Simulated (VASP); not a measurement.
A run of VASP 6.6.1 is set up as follows.

INCAR

```
SYSTEM = SiC
  PREC = Accurate
  ENCUT = 520
  EDIFF = 1E-7
  ISMEAR = 0
  SIGMA = 0.05
  LREAL = .False.
  LASPH = .True.
  NELM = 60
  ALGO = Normal
  ISIF = 2
  LWAVE = .False.
  LCHARG = .False.
  LDIPOL = .True.
  IDIPOL = 3
  DIPOL = 0.5 0.5 0.500
  GGA = PS
  IBRION = 2
  NSW = 90
  EDIFFG = -0.03
  ISYM = 0
```

KPOINTS

```
Automatic mesh
0
Gamma
  9 9 1
  0 0 0
```

File POSCAR:

```
SiC
1.0
    3.0806203173      0.0000000000      0.0000000000
   -1.5403101587      2.6678954542      0.0000000000
    0.0000000000      0.0000000000     22.6594609016
C Si
3 3
Selective dynamics
Direct
    0.0000000000      0.0000000000      0.3751192509  F F F
    0.3333333333      0.6666666667      0.4861243612  F F F
    0.6666666667      0.3333333333      0.5971294715  T T T
    0.3333333333      0.6666666667      0.4028705285  F F F
    0.6666666667      0.3333333333      0.5138756388  T T T
    0.0000000000      0.0000000000      0.6248807491  T T T
```

Potentials or basis: VASP PAW PBE potentials, release 64 (C, Si).

Run with:

```sh
$ cat potpaw_PBE.64/C/POTCAR potpaw_PBE.64/Si/POTCAR > POTCAR
$ mpirun -np 1 vasp_std > vasp.out
```

Q: Estimate the band gap on the k mesh.

A: Zero (bands 12 and 13 overlap by 0.14 eV).

Q: Estimate the energy gained by relaxing.

A: 11.6 meV/atom.

Step by step:
| step | energy change (eV) | largest force on free atoms (eV/Å) | pressure (GPa) |
| --- | --- | --- | --- |
| 1 | 0.0000 | 1.2280 | -0.19 |
| 2 | -0.0624 | 0.2811 | -0.03 |
| 3 | -0.0625 | 0.2942 | -0.04 |
| 4 | -0.0666 | 0.1334 | 0.05 |
| 5 | -0.0671 | 0.0859 | 0.09 |
| 6 | -0.0679 | 0.0777 | 0.13 |
| 7 | -0.0694 | 0.0514 | 0.26 |
| 8 | -0.0695 | 0.0404 | 0.32 |
| 9 | -0.0696 | 0.0373 | 0.33 |
| 10 | -0.0696 | 0.0075 | 0.32 |

Caveat: the PAW data sets were made with another functional, which shifts forces and pressure a little.

Cost: the PBEsol relaxation behind this (6 atoms in its input) took 16 min of wall time on one MPI rank of Intel Xeon Platinum 8488C (Sapphire Rapids). The host was shared with other jobs, which can slow a run.
